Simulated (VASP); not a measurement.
# NaH (Fm-3m) in VASP: settings compared

Aim: see how the results for NaH move with the level of theory and the settings. Levels: LDA, r2SCAN. Tasks: single point.

Everything below comes from runs of VASP 6.6.1. Logs are shortened: lines on timing, memory, paths and dates and some standing lists are left out, and cuts for length are marked.

## 1. The cell of the first run

It takes space group Fm-3m (No. 225, cubic). Conventional cell: a = 4.944 Å, b = 4.944 Å, c = 4.944 Å, α = 90.00°, β = 90.00°, γ = 90.00°. Within 3.3 Å of Na (site symmetry m-3m) lie 6 H at 2.47 Å. Within 3.3 Å of H (site symmetry m-3m) lie 6 Na at 2.47 Å.

## 2. Single point, LDA (15.11 Å³/atom)

Contents of INCAR:

```
SYSTEM = NaH
PREC     = Accurate       ! precision mode
ENCUT    = 500            ! plane-wave cutoff, eV
EDIFF    = 1E-6           ! SCF threshold, eV
ISMEAR   = -1             ! smearing method
SIGMA    = 0.03           ! smearing width, eV
LREAL    = .False.        ! projectors in reciprocal space
LASPH    = .True.         ! aspherical terms in the spheres
NELM     = 120            ! most SCF steps
ALGO     = Normal         ! electronic algorithm
ISIF     = 2              ! what is computed and relaxed
LWAVE    = .False.        ! write WAVECAR
LCHARG   = .False.        ! write CHGCAR
NBANDS   = 11             ! bands
GGA_COMPAT= .False.
```

Contents of KPOINTS:

```
Automatic mesh
0
Gamma
  9 9 9
  0 0 0
```

Contents of POSCAR:

```
NaH
1.0
    0.0000000000      2.4721089453      2.4721089453
    2.4721089453      0.0000000000      2.4721089453
    2.4721089453      2.4721089453      0.0000000000
Na H
1 1
Direct
    0.0000000000      0.0000000000      0.0000000000
    0.5000000000      0.5000000000      0.5000000000
```

Potentials or basis: VASP PAW LDA potentials, release 64 (Na_pv, H).

On the command line:

```bash
$ cat potpaw_LDA.64/Na_pv/POTCAR potpaw_LDA.64/H/POTCAR > POTCAR
$ mpirun -np 1 vasp_std > vasp.out
```

OUTCAR:

```text
SYSTEM = NaH
   PREC = Accurate
   ENCUT = 500
   EDIFF = 1E-6
   ISMEAR = -1
   LREAL = .False.
   LASPH = .True.
   NELM = 120
   ISIF = 2

 ion  position               nearest neighbor table
   1  0.000  0.000  0.000-
   2  0.500  0.500  0.500-

  LATTYP: Found a face centered cubic cell.
 ALAT       =     4.9442178906

  Lattice vectors:

 A1 = (   0.0000000000,   2.4721089453,   2.4721089453)
 A2 = (   2.4721089453,   0.0000000000,   2.4721089453)
 A3 = (   2.4721089453,   2.4721089453,   0.0000000000)

Analysis of symmetry for initial positions (statically):
=====================================================================
 Subroutine PRICEL returns:
 Original cell was already a primitive cell.

 Routine SETGRP: Setting up the symmetry group for a
 face centered cubic supercell.

 Subroutine GETGRP returns: Found 48 space group operations
 (whereof 48 operations were pure point group operations)
 out of a pool of 48 trial point group operations.

The static configuration has the point symmetry O_h .

Analysis of symmetry for dynamics (positions and initial velocities):
=====================================================================
 Subroutine PRICEL returns:
 Original cell was already a primitive cell.

 Routine SETGRP: Setting up the symmetry group for a
 face centered cubic supercell.

 Subroutine GETGRP returns: Found 48 space group operations
 (whereof 48 operations were pure point group operations)
 out of a pool of 48 trial point group operations.

The dynamic configuration has the point symmetry O_h .

 Subroutine INISYM returns: Found 48 space group operations
 (whereof 48 operations are pure point group operations),
 and found     1 'primitive' translations

----------------------------------------------------------------------------------------

                                     Primitive cell

  volume of cell :      30.2157

  direct lattice vectors                    reciprocal lattice vectors
     0.000000000  2.472108945  2.472108945    -0.202256458  0.202256458  0.202256458
     2.472108945  0.000000000  2.472108945     0.202256458 -0.202256458  0.202256458
     2.472108945  2.472108945  0.000000000     0.202256458  0.202256458 -0.202256458

  length of vectors
     3.496089998  3.496089998  3.496089998     0.350318462  0.350318462  0.350318462

  position of ions in fractional coordinates (direct lattice)
     0.000000000  0.000000000  0.000000000
     0.500000000  0.500000000  0.500000000

  ion indices of the primitive-cell ions
   primitive index   ion index
                 1           1
                 2           2

----------------------------------------------------------------------------------------

 KPOINTS: Automatic mesh

Automatic generation of k-mesh.
 Grid dimensions read from file:
 generate k-points for:    9    9    9

 Generating k-lattice:

  Cartesian coordinates                     Fractional coordinates (reciprocal lattice)
    -0.022472940  0.022472940  0.022472940     0.111111111  0.000000000  0.000000000
     0.022472940 -0.022472940  0.022472940     0.000000000  0.111111111  0.000000000
     0.022472940  0.022472940 -0.022472940     0.000000000  0.000000000  0.111111111

  Length of vectors
     0.038924274  0.038924274  0.038924274

  Shift w.r.t. Gamma in fractional coordinates (k-lattice)
     0.000000000  0.000000000  0.000000000

 Subroutine IBZKPT returns following result:
 ===========================================

 Found     35 irreducible k-points:

 Following reciprocal coordinates:
            Coordinates               Weight
  0.000000  0.000000  0.000000      1.000000
  0.111111  0.000000  0.000000      8.000000
  0.222222  0.000000  0.000000      8.000000
  0.333333  0.000000  0.000000      8.000000
  0.444444  0.000000  0.000000      8.000000
  0.111111  0.111111  0.000000      6.000000
[... 16 lines left out ...]
 -0.333333  0.333333  0.000000     12.000000
  0.444444  0.444444  0.000000      6.000000
 [... further k-points ...]
   k-points           NKPTS =     35   k-points in BZ     NKDIM =     35   number of bands    NBANDS=     11
   number of dos      NEDOS =    301   number of ions     NIONS =      2
   total plane-waves  NPLWV =  21952
   dimension x,y,z NGX =    28 NGY =   28 NGZ =   28
   dimension x,y,z NGXF=    56 NGYF=   56 NGZF=   56
   ions per type =               1   1
   NGX,Y,Z   is equivalent  to a cutoff of  13.31, 13.31, 13.31 a.u.
   NGXF,Y,Z  is equivalent  to a cutoff of  26.63, 26.63, 26.63 a.u.
 SYSTEM =  NaH
   PREC   = accura    normal or accurate (medium, high low for compatibility)
   ISTART =      0    job   : 0-new  1-cont  2-samecut
   ICHARG =      2    charge: 1-file 2-atom 10-const
   ISPIN  =      1    spin polarized calculation?
   LNONCOLLINEAR =      F non collinear calculations
   LSORBIT =      F    spin-orbit coupling
   LASPH  =      T    aspherical Exc in radial PAW
   ENCUT  =  500.0 eV  36.75 Ry    6.06 a.u.   6.37  6.37  6.37*2*pi/ulx,y,z
   NELM   =    120;   NELMIN=  2; NELMDL= -5     # of ELM steps
   EDIFF  = 0.1E-05   stopping-criterion for ELM
   LREAL  =      F    real-space projection
   EDIFFG = 0.1E-04   stopping-criterion for IOM
   NSW    =      0    number of steps for IOM
   IBRION =     -1    ionic relax: 0-MD 1-quasi-New 2-CG
   NFREE  =      0    steps in history (QN), initial steepest desc. (CG)
   ISIF   =      2    stress and relaxation
   ISYM   =      2    0-nonsym 1-usesym 2-fastsym
   POTIM  = 0.5000    time-step for ionic-motion
   TEBEG  =    0.0;   TEEND  =   0.0 temperature during run
   PSTRESS=    0.0 pullay stress
   NELECT =       8.0000    total number of electrons
   NUPDOWN=      -1.0000    fix difference up-down
   EMIN   =  10.00;   EMAX   =-10.00  energy-range for DOS
   EFERMI =   0.00;   METHOD = LEGACY
   ISMEAR =    -1;   SIGMA  =   0.03  broadening in eV -4-tet -1-fermi 0-gaus
   EFERMI_NEDOS =   21; number of points for ismear=-14 and -15
   IALGO  =     38    algorithm
   IMIX   =      4    mixing-type and parameters
     AMIX     =   0.40;   BMIX     =  1.00
     AMIX_MAG =   1.60;   BMIX_MAG =  1.00
  volume/ion in A,a.u.               =      15.11       101.95
  Fermi-wavevector in a.u.,A,eV,Ry     =   1.051221  1.986519 15.035320  1.105065
  Thomas-Fermi vector in A             =   2.186255
   LORBIT       =      0    0 simple, 1 ext, 2 COOP (PROOUT), +10 PAW based schemes
   GGA     = CA    functional components
   LHFCALC =     F    Hartree Fock is set to
   AEXX    =    0.0000 exact exchange contribution
   IVDW    =     0    specifies the selected vdW correction
   LEPSILON=     F    determine dielectric tensor
   LRPA    =     F    only Hartree local field effects (RPA)
 non-spin polarized calculation
  energy-cutoff  :      500.00
  volume of cell :       30.22
 maximum number of plane-waves:       779
 NGX is ok and might be reduce to    28

 number of electron       8.0000006 magnetization

 Free energy of the ion-electron system (eV)
  ---------------------------------------------------
  ext. energy  EPLUGINS =         0.00000000
  ---------------------------------------------------
  free energy    TOTEN  =        -5.35828144 eV

  energy without entropy =       -5.35828144  energy(sigma->0) =       -5.35828144

 E-fermi :  -0.7322     XC(G=0):  -7.9943

 val. band max:       -1.4898672258   @ k =  -0.3333   0.4444   0.1111
 cond. band min:       2.1122309158   @ k =  -0.4444   0.1111   0.0000
 fundamental gap:      3.6020981416
 Fermi energy:        -0.7321980427

 k-point     1 :       0.0000    0.0000    0.0000
  band No.  band energies     occupation
      1     -23.7182      2.00000
      2     -23.7182      2.00000
      3     -23.7182      2.00000
      4      -5.0188      2.00000
      5       8.3720      0.00000
      6      13.2773      0.00000
      7      13.2773      0.00000
      8      13.2773      0.00000
      9      14.0876      0.00000
     10      14.0876      0.00000
     11      14.0876      0.00000

 k-point     2 :       0.1111    0.0000    0.0000
  band No.  band energies     occupation
      1     -23.7274      2.00000
      2     -23.7193      2.00000
      3     -23.7193      2.00000
      4      -4.8138      2.00000
      5       7.7044      0.00000
      6      11.0333      0.00000
      7      12.5967      0.00000
      8      12.5967      0.00000
      9      14.9653      0.00000
     10      14.9653      0.00000
     11      15.0852      0.00000

 k-point     3 :       0.2222    0.0000    0.0000
  band No.  band energies     occupation
      1     -23.7503      2.00000
      2     -23.7221      2.00000
      3     -23.7221      2.00000
      4      -4.2212      2.00000
      5       5.8308      0.00000
      6       9.6067      0.00000
      7      11.9053      0.00000
      8      11.9053      0.00000
      9      15.1617      0.00000
     10      15.1617      0.00000
     11      16.0676      0.00000

 k-point     4 :       0.3333    0.0000    0.0000
  band No.  band energies     occupation
      1     -23.7762      2.00000
      2     -23.7254      2.00000
      3     -23.7254      2.00000
      4      -3.3321      2.00000
      5       3.6856      0.00000
      6       8.9836      0.00000
      7      11.4670      0.00000
      8      11.4670      0.00000
      9      14.3462      0.00000
     10      14.3462      0.00000
     11      16.4412      0.00000

 k-point     5 :       0.4444    0.0000    0.0000
  band No.  band energies     occupation
      1     -23.7929      2.00000
      2     -23.7275      2.00000
      3     -23.7275      2.00000
      4      -2.4626      2.00000
      5       2.1298      0.00000
      6       8.7297      0.00000
      7      11.2622      0.00000
      8      11.2622      0.00000
      9      13.8518      0.00000
     10      13.8518      0.00000
     11      16.2724      0.00000
[... 211 lines left out ...]
 k-point    21 :       0.4444    0.3333    0.0000
  band No.  band energies     occupation
      1     -23.7794      2.00000
      2     -23.7444      2.00000
      3     -23.7406      2.00000
      4      -2.1863      2.00000
      5       3.5390      0.00000
      6       6.7245      0.00000
      7       8.8535      0.00000
      8       9.3946      0.00000
      9      11.4088      0.00000
     10      19.0302      0.00000
     11      20.1893      0.00000

 k-point    22 :      -0.4444    0.3333    0.0000
  band No.  band energies     occupation
      1     -23.7786      2.00000
      2     -23.7557      2.00000
      3     -23.7395      2.00000
      4      -1.6589      2.00000
      5       3.2487      0.00000
      6       4.9630      0.00000
      7       9.0161      0.00000
      8       9.4644      0.00000
      9      13.7237      0.00000
     10      18.8501      0.00000
     11      19.3225      0.00000

 k-point    23 :      -0.3333    0.3333    0.0000
  band No.  band energies     occupation
      1     -23.7691      2.00000
      2     -23.7670      2.00000
      3     -23.7354      2.00000
      4      -1.6985      2.00000
      5       3.7335      0.00000
      6       3.9474      0.00000
      7       9.5349      0.00000
      8       9.9994      0.00000
      9      15.8232      0.00000
     10      18.6438      0.00000
     11      18.8611      0.00000

 k-point    24 :       0.4444    0.4444    0.0000
  band No.  band energies     occupation
      1     -23.7855      2.00000
      2     -23.7440      2.00000
      3     -23.7440      2.00000
      4      -1.7913      2.00000
      5       2.9761      0.00000
      6       8.0814      0.00000
      7       8.5558      0.00000
      8       8.5558      0.00000
      9       9.4682      0.00000
     10      20.5991      0.00000
     11      22.3232      0.00000

 [... further k-points ...]

------------------------ aborting loop because EDIFF is reached ----------------------------------------

  FORCE on cell =-STRESS in cart. coord.  units (eV):
  Direction    XX          YY          ZZ          XY          YZ          ZX
  --------------------------------------------------------------------------------------
  -------------------------------------------------------------------------------------
  Total       -0.6258119     -0.6258119     -0.6258119      0.0000000      0.0000000      0.0000000
  in kB      -33.1834529    -33.1834529    -33.1834529      0.0000000      0.0000000      0.0000000
  external PRESSURE =     -33.1834529 kB  Pullay stress =       0.0000000 kB

 VOLUME and BASIS-vectors are now :
 -----------------------------------------------------------------------------
  energy-cutoff  :      500.00
  volume of cell :       30.22
      direct lattice vectors                 reciprocal lattice vectors
     0.000000000  2.472108945  2.472108945    -0.202256458  0.202256458  0.202256458
     2.472108945  0.000000000  2.472108945     0.202256458 -0.202256458  0.202256458
     2.472108945  2.472108945  0.000000000     0.202256458  0.202256458 -0.202256458

 POSITION                                       TOTAL-FORCE (eV/Angst)
 -----------------------------------------------------------------------------------
      0.00000      0.00000      0.00000         0.000000      0.000000     -0.000000
      2.47211      2.47211      2.47211         0.000000     -0.000000      0.000000
 -----------------------------------------------------------------------------------
    total drift:                               -0.000000     -0.000000     -0.000000

  FREE ENERGIE OF THE ION-ELECTRON SYSTEM (eV)
  ---------------------------------------------------
  free  energy   TOTEN  =        -5.3582814396 eV

  energy  without entropy=       -5.3582814396  energy(sigma->0) =       -5.35828144
```

It took 8.3 s on 1 thread of Intel Xeon Platinum 8259CL at 2.50GHz (Skylake/Cascade Lake), shared host; peak memory 0.13 GiB.

Results:

```
Free energy            : -5.3583 eV
Pressure               : -3.3 GPa
Band gap on the k mesh : 3.60 eV (least direct gap 4.32 eV)
```

Caveat: the cell stands under tension; an odd mesh through Γ misses points on the zone boundary, where band edges can lie.

## 3. Single point, r2SCAN

This run uses another cell than the first one, of 14.53 Å³/atom.

Contents of POSCAR:

```
NaH
1.0
    0.0000000000      2.4400000000      2.4400000000
    2.4400000000      0.0000000000      2.4400000000
    2.4400000000      2.4400000000      0.0000000000
Na H
1 1
Direct
    0.0000000000      0.0000000000      0.0000000000
    0.5000000000      0.5000000000      0.5000000000
```

Contents of INCAR.step1:

```
PREC = Accurate
ENCUT = 550
ISMEAR = -1
SIGMA = 0.03
LREAL = F
LASPH = T
NELM = 120
NBANDS = 11
GGA = PE
ALGO = Normal
EDIFF = 1E-5
LWAVE = T
LCHARG = F
GGA_COMPAT = F
```

Contents of INCAR.step2:

```
PREC = Accurate
ENCUT = 550
EDIFF = 1E-6
ISMEAR = -1
SIGMA = 0.03
LREAL = F
LASPH = T
NELM = 120
ALGO = Normal
ISIF = 2
LWAVE = F
LCHARG = T
METAGGA = R2SCAN
LMIXTAU = T
LELF = T
LVHAR = T
NBANDS = 11
ISTART = 1
GGA_COMPAT = F
```

Contents of KPOINTS:

```
regular mesh
0
Gamma
  9 9 9
```

Potentials or basis: VASP PAW PBE potentials, release 64 (Na_pv, H).

On the command line:

```bash
$ cat potpaw_PBE.64/Na_pv/POTCAR potpaw_PBE.64/H/POTCAR > POTCAR
$ cp INCAR.step1 INCAR
$ mpirun -np 1 vasp_std > vasp.out
$ cp INCAR.step2 INCAR
$ mpirun -np 1 vasp_std > vasp.out
```

It took 37 s on 1 thread of Intel Xeon Platinum 8259CL at 2.50GHz (Skylake/Cascade Lake), shared host; peak memory 0.16 GiB.

Results (log left out):

```
Free energy            : -7.5958 eV
Pressure               : -1.3 GPa
Band gap on the k mesh : 4.61 eV (least direct gap 5.29 eV)
```

Levels at points of the mesh, in eV from the valence-band top:
```tsv
k point	band 1	band 2	band 3	band 4	band 5	band 6	band 7	band 8	band 9
(0.00, 0.00, 0.00)	-22.90	-22.90	-22.90	-3.41	11.23	16.19	16.19	16.19	17.04
```

Caveat: the PAW data sets were made with another functional, which shifts forces and pressure a little; an odd mesh through Γ misses points on the zone boundary, where band edges can lie.

(Part 1 of 2 ends here.)
